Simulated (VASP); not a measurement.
# Pb (Fm-3m) in VASP: relaxation of cell and atoms with PBEsol

Aim: the relaxation of cell and atoms of Pb with PBEsol.

Program: VASP 6.6.1. These are calculated values, not measurements. Logs are shortened: lines on timing, memory, paths and dates and some standing lists are left out, and cuts for length are marked.

## (1) The cell of the first run

Symmetry: Fm-3m, No. 225, cubic system. The conventional cell has a = 4.950 Å, b = 4.950 Å, c = 4.950 Å, α = 90.00°, β = 90.00°, γ = 90.00°. Pb (site symmetry m-3m) has 12 Pb at 3.50 Å within 4.6 Å.

## (2) Relaxation of cell and atoms, PBEsol

INCAR reads:

```
ALGO     = Normal         # electronic algorithm
EDIFF    = 1E-6           # SCF threshold, eV
EDIFFG   = -0.01          # ionic threshold
ENCUT    = 600            # plane-wave cutoff, eV
GGA      = PS             # functional
IBRION   = 2              # ionic algorithm
ISIF     = 3              # what is computed and relaxed
ISMEAR   = 0              # smearing method
LASPH    = T              # aspherical terms in the spheres
LCHARG   = F              # write CHGCAR
LREAL    = F              # projectors in reciprocal space
LWAVE    = F              # write WAVECAR
NELM     = 60             # most SCF steps
NSW      = 80             # ionic steps
PREC     = Accurate       # precision mode
SIGMA    = 0.1            # smearing width, eV
```

KPOINTS reads:

```
k-points
0
Gamma
  14 14 14
```

POSCAR reads:

```
Pb
1.0
    0.0000000000      2.4749262420      2.4749262420
    2.4749262420      0.0000000000      2.4749262420
    2.4749262420      2.4749262420      0.0000000000
Pb
1
Direct
    0.0000000000      0.0000000000      0.0000000000
```

Potentials or basis: VASP PAW PBE potentials, release 64 (Pb_d).

Run with:

```bash
> cat potpaw_PBE.64/Pb_d/POTCAR > POTCAR
> mpirun -np 1 vasp_std > vasp.out
```

OUTCAR:

```text
EDIFF = 1E-6
   EDIFFG = -0.01
   ENCUT = 600
   GGA = PS
   IBRION = 2
   ISIF = 3
   ISMEAR = 0
   LASPH = T
   LREAL = F
   NELM = 60
   NSW = 80
   PREC = Accurate

 ion  position               nearest neighbor table
   1  0.000  0.000  0.000-

  LATTYP: Found a face centered cubic cell.
 ALAT       =     4.9498524840

  Lattice vectors:

 A1 = (   0.0000000000,   2.4749262420,   2.4749262420)
 A2 = (   2.4749262420,   0.0000000000,   2.4749262420)
 A3 = (   2.4749262420,   2.4749262420,   0.0000000000)

Analysis of symmetry for initial positions (statically):
=====================================================================
 Subroutine PRICEL returns:
 Original cell was already a primitive cell.

 Routine SETGRP: Setting up the symmetry group for a
 face centered cubic supercell.

 Subroutine GETGRP returns: Found 48 space group operations
 (whereof 48 operations were pure point group operations)
 out of a pool of 48 trial point group operations.

The static configuration has the point symmetry O_h .

Analysis of symmetry for dynamics (positions and initial velocities):
=====================================================================
 Subroutine PRICEL returns:
 Original cell was already a primitive cell.

 Routine SETGRP: Setting up the symmetry group for a
 face centered cubic supercell.

 Subroutine GETGRP returns: Found 48 space group operations
 (whereof 48 operations were pure point group operations)
 out of a pool of 48 trial point group operations.

The dynamic configuration has the point symmetry O_h .

 Subroutine INISYM returns: Found 48 space group operations
 (whereof 48 operations are pure point group operations),
 and found     1 'primitive' translations

----------------------------------------------------------------------------------------

                                     Primitive cell

  volume of cell :      30.3191

  direct lattice vectors                    reciprocal lattice vectors
     0.000000000  2.474926242  2.474926242    -0.202026223  0.202026223  0.202026223
     2.474926242  0.000000000  2.474926242     0.202026223 -0.202026223  0.202026223
     2.474926242  2.474926242  0.000000000     0.202026223  0.202026223 -0.202026223

  length of vectors
     3.500074257  3.500074257  3.500074257     0.349919682  0.349919682  0.349919682

  position of ions in fractional coordinates (direct lattice)
     0.000000000  0.000000000  0.000000000

  ion indices of the primitive-cell ions
   primitive index   ion index
                 1           1

----------------------------------------------------------------------------------------

 KPOINTS: k-points

Automatic generation of k-mesh.
 Grid dimensions read from file:
 generate k-points for:   14   14   14

 Generating k-lattice:

  Cartesian coordinates                     Fractional coordinates (reciprocal lattice)
    -0.014430444  0.014430444  0.014430444     0.071428571  0.000000000  0.000000000
     0.014430444 -0.014430444  0.014430444     0.000000000  0.071428571  0.000000000
     0.014430444  0.014430444 -0.014430444     0.000000000  0.000000000  0.071428571

  Length of vectors
     0.024994263  0.024994263  0.024994263

  Shift w.r.t. Gamma in fractional coordinates (k-lattice)
     0.000000000  0.000000000  0.000000000

 Subroutine IBZKPT returns following result:
 ===========================================

 Found    104 irreducible k-points:

 Following reciprocal coordinates:
            Coordinates               Weight
  0.000000  0.000000  0.000000      1.000000
  0.071429  0.000000  0.000000      8.000000
  0.142857  0.000000  0.000000      8.000000
  0.214286  0.000000  0.000000      8.000000
  0.285714  0.000000  0.000000      8.000000
  0.357143  0.000000  0.000000      8.000000
[... 16 lines left out ...]
  0.214286  0.142857  0.000000     24.000000
  0.285714  0.142857  0.000000     24.000000
 [... further k-points ...]
   k-points           NKPTS =    104   k-points in BZ     NKDIM =    104   number of bands    NBANDS=     11
   number of dos      NEDOS =    301   number of ions     NIONS =      1
   total plane-waves  NPLWV =  21952
   dimension x,y,z NGX =    28 NGY =   28 NGZ =   28
   dimension x,y,z NGXF=    56 NGYF=   56 NGZF=   56
   ions per type =               1
   NGX,Y,Z   is equivalent  to a cutoff of  13.30, 13.30, 13.30 a.u.
   NGXF,Y,Z  is equivalent  to a cutoff of  26.60, 26.60, 26.60 a.u.
 SYSTEM =  unknown system
   PREC   = accura    normal or accurate (medium, high low for compatibility)
   ISTART =      0    job   : 0-new  1-cont  2-samecut
   ICHARG =      2    charge: 1-file 2-atom 10-const
   ISPIN  =      1    spin polarized calculation?
   LNONCOLLINEAR =      F non collinear calculations
   LSORBIT =      F    spin-orbit coupling
   LASPH  =      T    aspherical Exc in radial PAW
   ENCUT  =  600.0 eV  44.10 Ry    6.64 a.u.   6.99  6.99  6.99*2*pi/ulx,y,z
   NELM   =     60;   NELMIN=  2; NELMDL= -5     # of ELM steps
   EDIFF  = 0.1E-05   stopping-criterion for ELM
   LREAL  =      F    real-space projection
   EDIFFG = -.1E-01   stopping-criterion for IOM
   NSW    =     80    number of steps for IOM
   IBRION =      2    ionic relax: 0-MD 1-quasi-New 2-CG
   NFREE  =      1    steps in history (QN), initial steepest desc. (CG)
   ISIF   =      3    stress and relaxation
   ISYM   =      2    0-nonsym 1-usesym 2-fastsym
   POTIM  = 0.5000    time-step for ionic-motion
   TEBEG  =    0.0;   TEEND  =   0.0 temperature during run
   PSTRESS=    0.0 pullay stress
   NELECT =      14.0000    total number of electrons
   NUPDOWN=      -1.0000    fix difference up-down
   EMIN   =  10.00;   EMAX   =-10.00  energy-range for DOS
   EFERMI =   0.00;   METHOD = LEGACY
   ISMEAR =     0;   SIGMA  =   0.10  broadening in eV -4-tet -1-fermi 0-gaus
   EFERMI_NEDOS =   21; number of points for ismear=-14 and -15
   IALGO  =     38    algorithm
   IMIX   =      4    mixing-type and parameters
     AMIX     =   0.40;   BMIX     =  1.00
     AMIX_MAG =   1.60;   BMIX_MAG =  1.00
  volume/ion in A,a.u.               =      30.32       204.60
  Fermi-wavevector in a.u.,A,eV,Ry     =   1.265354  2.391172 21.784558  1.601120
  Thomas-Fermi vector in A             =   2.398611
   LORBIT       =      0    0 simple, 1 ext, 2 COOP (PROOUT), +10 PAW based schemes
   GGA     = PS    functional components
   LHFCALC =     F    Hartree Fock is set to
   AEXX    =    0.0000 exact exchange contribution
   IVDW    =     0    specifies the selected vdW correction
   LEPSILON=     F    determine dielectric tensor
   LRPA    =     F    only Hartree local field effects (RPA)
 conjugate gradient relaxation of ions
 non-spin polarized calculation
 Gauss-broadening in eV      SIGMA  =   0.10
  energy-cutoff  :      600.00
  volume of cell :       30.32
 maximum number of plane-waves:      1026
   NGX = 13   NGY = 13   NGZ = 13

--------------------------------------- Ionic step        1  -------------------------------------------

 number of electron      13.9999999 magnetization

 Free energy of the ion-electron system (eV)
  ---------------------------------------------------
  ext. energy  EPLUGINS =         0.00000000
  ---------------------------------------------------
  free energy    TOTEN  =        -4.00345728 eV

  energy without entropy =       -4.00132751  energy(sigma->0) =       -4.00239240

------------------------ aborting loop because EDIFF is reached ----------------------------------------

  FORCE on cell =-STRESS in cart. coord.  units (eV):
  Direction    XX          YY          ZZ          XY          YZ          ZX
  --------------------------------------------------------------------------------------
  -------------------------------------------------------------------------------------
  Total       -0.0824185     -0.0824185     -0.0824185     -0.0000000     -0.0000000      0.0000000
  in kB       -4.3553063     -4.3553063     -4.3553063     -0.0000000     -0.0000000      0.0000000
  external PRESSURE =      -4.3553063 kB  Pullay stress =       0.0000000 kB
[... 55 lines left out ...]
  energy  without entropy=       -4.0017319423  energy(sigma->0) =       -4.00276632

--------------------------------------- Ionic step        3  -------------------------------------------

 number of electron      13.9999999 magnetization

 Free energy of the ion-electron system (eV)
  ---------------------------------------------------
  ext. energy  EPLUGINS =         0.00000000
  ---------------------------------------------------
  free energy    TOTEN  =        -4.00383440 eV

  energy without entropy =       -4.00175124  energy(sigma->0) =       -4.00279282

 E-fermi :   7.2376     XC(G=0): -10.3856

 val. band max:        7.2350924267   @ k =  -0.2857   0.2857   0.0714
 cond. band min:       7.2523385150   @ k =   0.3571   0.2143   0.0000
 fundamental gap:      0.0172460883
 Fermi energy:         7.2375879114

 k-point     1 :       0.0000    0.0000    0.0000
  band No.  band energies     occupation
      1      -9.7890      2.00000
      2      -9.7890      2.00000
      3      -9.7890      2.00000
      4      -9.6430      2.00000
      5      -9.6430      2.00000
      6      -4.6272      2.00000
      7      14.6891      0.00000
      8      14.6891      0.00000
      9      14.6891      0.00000
     10      16.9738      0.00000
     11      18.6383      0.00000
[... 309 lines left out ...]
 k-point    24 :       0.2857    0.1429    0.0000
  band No.  band energies     occupation
      1      -9.8321      2.00000
      2      -9.7290      2.00000
      3      -9.6996      2.00000
      4      -9.6565      2.00000
      5      -9.5713      2.00000
      6      -3.1779      2.00000
      7       8.4613      0.00000
      8      11.9649      0.00000
      9      12.2249      0.00000
     10      15.6529      0.00000
     11      17.2737      0.00000

 [... further k-points ...]

------------------------ aborting loop because EDIFF is reached ----------------------------------------

  FORCE on cell =-STRESS in cart. coord.  units (eV):
  Direction    XX          YY          ZZ          XY          YZ          ZX
  --------------------------------------------------------------------------------------
  -------------------------------------------------------------------------------------
  Total        0.0004166      0.0004166      0.0004166     -0.0000000     -0.0000000     -0.0000000
  in kB        0.0222165      0.0222165      0.0222165     -0.0000000     -0.0000000     -0.0000000
  external PRESSURE =       0.0222165 kB  Pullay stress =       0.0000000 kB
[... 16 lines left out ...]
  FREE ENERGIE OF THE ION-ELECTRON SYSTEM (eV)
  ---------------------------------------------------
  free  energy   TOTEN  =        -4.0038343997 eV

  energy  without entropy=       -4.0017512436  energy(sigma->0) =       -4.00279282

 reached required accuracy - stopping structural energy minimisation
```

Wall time 52 s (1 thread of Intel Xeon Platinum 8259CL at 2.50GHz (Skylake/Cascade Lake), shared host); peak memory 0.19 GiB.

What came out:

```
Free energy                           : -4.0038 eV
Relaxed volume                        : 30.04 Å³/atom
Relaxed cell                          : a = 3.489 Å, b = 3.489 Å, c = 3.489 Å, α = 60.00°, β = 60.00°, γ = 60.00°
Space group after relaxing (to 0.1 Å) : Fm-3m (No. 225)
Energy gained by relaxing             : 0.4 meV/atom
Ionic steps                           : 3
Pressure after relaxing               : 0.0 GPa
Band gap on the k mesh                : zero (bands 7 and 8 overlap by 9.07 eV)
```

Step by step:
| step | energy change (eV) | largest force (eV/Å) | pressure (GPa) | volume (Å³) |
| --- | --- | --- | --- | --- |
| 1 | 0.0000 | 0.0000 | -0.44 | 30.32 |
| 2 | -0.0003 | 0.0000 | 0.14 | 29.96 |
| 3 | -0.0004 | 0.0000 | 0.00 | 30.04 |

Final structure:
```
CELL_PARAMETERS angstrom
0.00000 2.46740 2.46740
2.46740 0.00000 2.46740
2.46740 2.46740 0.00000
ATOMIC_POSITIONS crystal
Pb 0.00000 0.00000 0.00000
```

Caveat: the PAW data sets were made with another functional, which shifts forces and pressure a little; spin-orbit coupling is left out, which moves the levels of the heavy elements.
